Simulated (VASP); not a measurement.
# LuH2 (P1) in VASP: single point with PBEsol

Aim: the single point of LuH2 with PBEsol.

Everything below comes from runs of VASP 6.6.1. Logs are shortened: lines on timing, memory, paths and dates and some standing lists are left out, and cuts for length are marked.

**1. The cell of the first run**

The typed cell holds 3 atoms: a = 3.559 Å, b = 3.559 Å, c = 3.559 Å, α = 60.00°, β = 60.00°, γ = 60.00°.

**2. Single point, PBEsol (atoms moved at random)**

The input, INCAR:

```
SYSTEM = LuH2
PREC = Accurate
ENCUT = 520
EDIFF = 1E-6
ISMEAR = -1
SIGMA = 0.05
LREAL = .FALSE.
LASPH = .TRUE.
NELM = 100
ALGO = Normal
ISIF = 2
LWAVE = .FALSE.
LCHARG = .TRUE.
GGA = PS
LELF = .TRUE.
LVHAR = .TRUE.
NBANDS = 20
```

The input, KPOINTS:

```
Automatic mesh
0
G
  9 9 9
  0 0 0
```

The input, POSCAR:

```
LuH2
1.0
    0.0000000000      2.5165000000      2.5165000000
    2.5165000000      0.0000000000      2.5165000000
    2.5165000000      2.5165000000      0.0000000000
Lu H
1 2
Direct
   -0.0095860000     -0.0058400000      0.0158420000
    0.7538000000      0.7340790000      0.7701110000
    0.2336150000      0.2646430000      0.2484990000
```

Potentials or basis: VASP PAW PBE potentials, release 64 (Lu, H).

Started as:

```sh
$ cat potpaw_PBE.64/Lu/POTCAR potpaw_PBE.64/H/POTCAR > POTCAR
$ mpirun -np 1 vasp_std > vasp.out
```

OUTCAR:

```text
SYSTEM = LuH2
   PREC = Accurate
   ENCUT = 520
   EDIFF = 1E-6
   ISMEAR = -1
   LREAL = .FALSE.
   LASPH = .TRUE.
   NELM = 100
   ISIF = 2
   GGA = PS

 ion  position               nearest neighbor table
   1  0.990  0.994  0.016-   3 2.12   2 2.15   2 2.16   3 2.17   2 2.19   3 2.20   2 2.22   3 2.23

   2  0.754  0.734  0.770-   1 2.15   1 2.16   1 2.19   1 2.22
   3  0.234  0.265  0.248-   1 2.12   1 2.17   1 2.20   1 2.23

  LATTYP: Found a face centered cubic cell.
 ALAT       =     5.0330000000

  Lattice vectors:

 A1 = (   0.0000000000,   2.5165000000,   2.5165000000)
 A2 = (   2.5165000000,   0.0000000000,   2.5165000000)
 A3 = (   2.5165000000,   2.5165000000,   0.0000000000)

Analysis of symmetry for initial positions (statically):
=====================================================================
 Subroutine PRICEL returns:
 Original cell was already a primitive cell.

 Routine SETGRP: Setting up the symmetry group for a
 face centered cubic supercell.

 Subroutine GETGRP returns: Found  1 space group operations
 (whereof  1 operations were pure point group operations)
 out of a pool of 48 trial point group operations.

The static configuration has the point symmetry C_1 .

Analysis of symmetry for dynamics (positions and initial velocities):
=====================================================================
 Subroutine PRICEL returns:
 Original cell was already a primitive cell.

 Routine SETGRP: Setting up the symmetry group for a
 face centered cubic supercell.

 Subroutine GETGRP returns: Found  1 space group operations
 (whereof  1 operations were pure point group operations)
 out of a pool of 48 trial point group operations.

The dynamic configuration has the point symmetry C_1 .

 Subroutine INISYM returns: Found  1 space group operations
 (whereof  1 operations are pure point group operations),
 and found     1 'primitive' translations

----------------------------------------------------------------------------------------

                                     Primitive cell

  volume of cell :      31.8728

  direct lattice vectors                    reciprocal lattice vectors
     0.000000000  2.516500000  2.516500000    -0.198688655  0.198688655  0.198688655
     2.516500000  0.000000000  2.516500000     0.198688655 -0.198688655  0.198688655
     2.516500000  2.516500000  0.000000000     0.198688655  0.198688655 -0.198688655

  length of vectors
     3.558868430  3.558868430  3.558868430     0.344138845  0.344138845  0.344138845

  position of ions in fractional coordinates (direct lattice)
     0.990414000  0.994160000  0.015842000
     0.753800000  0.734079000  0.770111000
     0.233615000  0.264643000  0.248499000

  ion indices of the primitive-cell ions
   primitive index   ion index
                 1           1
                 2           2
                 3           3

----------------------------------------------------------------------------------------

 KPOINTS: Automatic mesh

Automatic generation of k-mesh.
 Grid dimensions read from file:
 generate k-points for:    9    9    9

 Generating k-lattice:

  Cartesian coordinates                     Fractional coordinates (reciprocal lattice)
    -0.022076517  0.022076517  0.022076517     0.111111111  0.000000000  0.000000000
     0.022076517 -0.022076517  0.022076517     0.000000000  0.111111111  0.000000000
     0.022076517  0.022076517 -0.022076517     0.000000000  0.000000000  0.111111111

  Length of vectors
     0.038237649  0.038237649  0.038237649

  Shift w.r.t. Gamma in fractional coordinates (k-lattice)
     0.000000000  0.000000000  0.000000000

 Subroutine IBZKPT returns following result:
 ===========================================

 Found    365 irreducible k-points:

 Following reciprocal coordinates:
            Coordinates               Weight
  0.000000  0.000000  0.000000      1.000000
  0.111111  0.000000  0.000000      2.000000
  0.000000  0.111111  0.000000      2.000000
  0.000000  0.000000  0.111111      2.000000
  0.111111  0.111111  0.111111      2.000000
  0.222222  0.000000  0.000000      2.000000
[... 16 lines left out ...]
  0.111111  0.000000  0.222222      2.000000
  0.111111  0.111111 -0.111111      2.000000
 [... further k-points ...]
   k-points           NKPTS =    365   k-points in BZ     NKDIM =    365   number of bands    NBANDS=     20
   number of dos      NEDOS =    301   number of ions     NIONS =      3
   total plane-waves  NPLWV =  21952
   dimension x,y,z NGX =    28 NGY =   28 NGZ =   28
   dimension x,y,z NGXF=    56 NGYF=   56 NGZF=   56
   ions per type =               1   2
   NGX,Y,Z   is equivalent  to a cutoff of  13.08, 13.08, 13.08 a.u.
   NGXF,Y,Z  is equivalent  to a cutoff of  26.16, 26.16, 26.16 a.u.
 SYSTEM =  LuH2
   PREC   = accura    normal or accurate (medium, high low for compatibility)
   ISTART =      0    job   : 0-new  1-cont  2-samecut
   ICHARG =      2    charge: 1-file 2-atom 10-const
   ISPIN  =      1    spin polarized calculation?
   LNONCOLLINEAR =      F non collinear calculations
   LSORBIT =      F    spin-orbit coupling
   LASPH  =      T    aspherical Exc in radial PAW
   ENCUT  =  520.0 eV  38.22 Ry    6.18 a.u.   6.62  6.62  6.62*2*pi/ulx,y,z
   NELM   =    100;   NELMIN=  2; NELMDL= -5     # of ELM steps
   EDIFF  = 0.1E-05   stopping-criterion for ELM
   LREAL  =      F    real-space projection
   EDIFFG = 0.1E-04   stopping-criterion for IOM
   NSW    =      0    number of steps for IOM
   IBRION =     -1    ionic relax: 0-MD 1-quasi-New 2-CG
   NFREE  =      0    steps in history (QN), initial steepest desc. (CG)
   ISIF   =      2    stress and relaxation
   ISYM   =      2    0-nonsym 1-usesym 2-fastsym
   POTIM  = 0.5000    time-step for ionic-motion
   TEBEG  =    0.0;   TEEND  =   0.0 temperature during run
   PSTRESS=    0.0 pullay stress
   NELECT =      27.0000    total number of electrons
   NUPDOWN=      -1.0000    fix difference up-down
   EMIN   =  10.00;   EMAX   =-10.00  energy-range for DOS
   EFERMI =   0.00;   METHOD = LEGACY
   ISMEAR =    -1;   SIGMA  =   0.05  broadening in eV -4-tet -1-fermi 0-gaus
   EFERMI_NEDOS =   21; number of points for ismear=-14 and -15
   IALGO  =     38    algorithm
   IMIX   =      4    mixing-type and parameters
     AMIX     =   0.40;   BMIX     =  1.00
     AMIX_MAG =   1.60;   BMIX_MAG =  1.00
  volume/ion in A,a.u.               =      10.62        71.70
  Fermi-wavevector in a.u.,A,eV,Ry     =   1.549016  2.927215 32.646494  2.399450
  Thomas-Fermi vector in A             =   2.653883
   LORBIT       =      0    0 simple, 1 ext, 2 COOP (PROOUT), +10 PAW based schemes
   GGA     = PS    functional components
   LHFCALC =     F    Hartree Fock is set to
   AEXX    =    0.0000 exact exchange contribution
   IVDW    =     0    specifies the selected vdW correction
   LEPSILON=     F    determine dielectric tensor
   LRPA    =     F    only Hartree local field effects (RPA)
 non-spin polarized calculation
  energy-cutoff  :      520.00
  volume of cell :       31.87
 maximum number of plane-waves:       881
   NGX = 13   NGY = 13   NGZ = 13

 number of electron      27.0000002 magnetization

 Free energy of the ion-electron system (eV)
  ---------------------------------------------------
  ext. energy  EPLUGINS =         0.00000000
  ---------------------------------------------------
  free energy    TOTEN  =       -13.66777397 eV

  energy without entropy =      -13.66111426  energy(sigma->0) =      -13.66444412

 E-fermi :   2.4941     XC(G=0): -11.1890

 val. band max:        2.4905393024   @ k =  -0.3333   0.2222   0.0000
 cond. band min:       2.5144110682   @ k =   0.2222   0.1111  -0.3333
 fundamental gap:      0.0238717659
 Fermi energy:         2.4940845950

 k-point     1 :       0.0000    0.0000    0.0000
  band No.  band energies     occupation
      1     -53.6152      2.00000
      2     -24.1341      2.00000
      3     -24.1285      2.00000
      4     -24.1234      2.00000
      5      -6.7562      2.00000
      6      -2.6799      2.00000
[... 12 lines left out ...]
     19      12.5992      0.00000
     20      14.7638      0.00000

 k-point     2 :       0.1111    0.0000    0.0000
  band No.  band energies     occupation
      1     -53.6127      2.00000
      2     -24.1857      2.00000
      3     -24.1369      2.00000
      4     -24.1303      2.00000
      5      -6.4773      2.00000
      6      -2.6815      2.00000
[... 12 lines left out ...]
     19      11.5267      0.00000
     20      15.4780      0.00000

 k-point     3 :       0.0000    0.1111    0.0000
  band No.  band energies     occupation
      1     -53.6127      2.00000
      2     -24.1792      2.00000
      3     -24.1408      2.00000
      4     -24.1347      2.00000
      5      -6.4629      2.00000
      6      -2.6810      2.00000
[... 12 lines left out ...]
     19      11.5014      0.00000
     20      15.4284      0.00000

 k-point     4 :       0.0000    0.0000    0.1111
  band No.  band energies     occupation
      1     -53.6127      2.00000
      2     -24.1859      2.00000
      3     -24.1367      2.00000
      4     -24.1303      2.00000
      5      -6.4777      2.00000
      6      -2.6815      2.00000
[... 12 lines left out ...]
     19      11.5266      0.00000
     20      15.4873      0.00000

 k-point     5 :       0.1111    0.1111    0.1111
  band No.  band energies     occupation
      1     -53.6127      2.00000
      2     -24.1812      2.00000
      3     -24.1407      2.00000
      4     -24.1321      2.00000
      5      -6.4684      2.00000
      6      -2.6813      2.00000
[... 12 lines left out ...]
     19      11.5114      0.00000
     20      15.4280      0.00000
[... 353 lines left out ...]
      6      -2.6854      2.00000
[... 12 lines left out ...]
     19      11.1646      0.00000
     20      14.5406      0.00000

 k-point    22 :       0.0000    0.2222    0.1111
  band No.  band energies     occupation
      1     -53.6067      2.00000
      2     -24.2817      2.00000
      3     -24.1679      2.00000
      4     -24.1626      2.00000
      5      -5.7335      2.00000
      6      -2.6836      2.00000
[... 12 lines left out ...]
     19      11.0686      0.00000
     20      14.2987      0.00000

 k-point    23 :       0.1111    0.0000    0.2222
  band No.  band energies     occupation
      1     -53.6067      2.00000
      2     -24.2835      2.00000
      3     -24.1641      2.00000
      4     -24.1612      2.00000
      5      -5.7657      2.00000
      6      -2.6851      2.00000
[... 12 lines left out ...]
     19      11.1758      0.00000
     20      14.4466      0.00000

 k-point    24 :       0.1111    0.1111   -0.1111
  band No.  band energies     occupation
      1     -53.6067      2.00000
      2     -24.2842      2.00000
      3     -24.1654      2.00000
      4     -24.1586      2.00000
      5      -5.7711      2.00000
      6      -2.6850      2.00000
[... 12 lines left out ...]
     19      11.1700      0.00000
     20      14.5054      0.00000

 [... further k-points ...]

------------------------ aborting loop because EDIFF is reached ----------------------------------------

  FORCE on cell =-STRESS in cart. coord.  units (eV):
  Direction    XX          YY          ZZ          XY          YZ          ZX
  --------------------------------------------------------------------------------------
  -------------------------------------------------------------------------------------
  Total       -0.7354636     -0.7518448     -0.7387362     -0.0916048     -0.0859297      0.3394422
  in kB      -36.9701296    -37.7935732    -37.1346352     -4.6047718     -4.3194965     17.0630064
  external PRESSURE =     -37.2994460 kB  Pullay stress =       0.0000000 kB

 VOLUME and BASIS-vectors are now :
 -----------------------------------------------------------------------------
  energy-cutoff  :      520.00
  volume of cell :       31.87
      direct lattice vectors                 reciprocal lattice vectors
     0.000000000  2.516500000  2.516500000    -0.198688655  0.198688655  0.198688655
     2.516500000  0.000000000  2.516500000     0.198688655 -0.198688655  0.198688655
     2.516500000  2.516500000  0.000000000     0.198688655  0.198688655 -0.198688655

 POSITION                                       TOTAL-FORCE (eV/Angst)
 -----------------------------------------------------------------------------------
      2.54167      2.53224      4.99418         0.005497     -0.057475      0.137728
      3.78529      3.83492      3.74425         0.063599     -0.229851      0.002928
      1.29132      1.21324      1.25387        -0.069095      0.287326     -0.140656
 -----------------------------------------------------------------------------------
    total drift:                                0.000241     -0.000029      0.000088

  FREE ENERGIE OF THE ION-ELECTRON SYSTEM (eV)
  ---------------------------------------------------
  free  energy   TOTEN  =       -13.6677739688 eV

  energy  without entropy=      -13.6611142648  energy(sigma->0) =      -13.66444412
```

Wall time 2.3 min (1 thread of Intel Xeon 6975P-C (Granite Rapids), shared host); peak memory 0.36 GiB.

What came out:

* Free energy: -13.6678 eV
* Pressure: -3.7 GPa
* Largest force: 0.327 eV/Å
* Band gap on the k mesh: zero (an odd number of electrons rules out a gap without spin polarisation)

Forces in eV/Å, atoms in the order of the input:
```
Lu   0.005 -0.057  0.138
H    0.064 -0.230  0.003
H   -0.069  0.287 -0.141
```

Stress tensor (GPa, compression positive):
```
-3.70 -0.46  1.71
-0.46 -3.78 -0.43
 1.71 -0.43 -3.71
```

Levels at points of the mesh, in eV from the Fermi level:
```tsv
k point	band 10	band 11	band 12	band 13	band 14	band 15	band 16	band 17
(0.00, 0.00, 0.00)	-4.81	-4.80	-4.80	-0.40	1.37	1.40	1.44	4.23
```

Caveat: the cell differs from its parent crystal (atoms moved at random); the cell stands under tension; the PAW data sets were made with another functional, which shifts forces and pressure a little; spin-orbit coupling is left out, which moves the levels of the heavy elements; an odd number of electrons without spin polarisation forces a metal; a magnetic or distorted state may lie lower.

The gap in the log of VASP goes by the Fermi energy; the results here count the filled bands.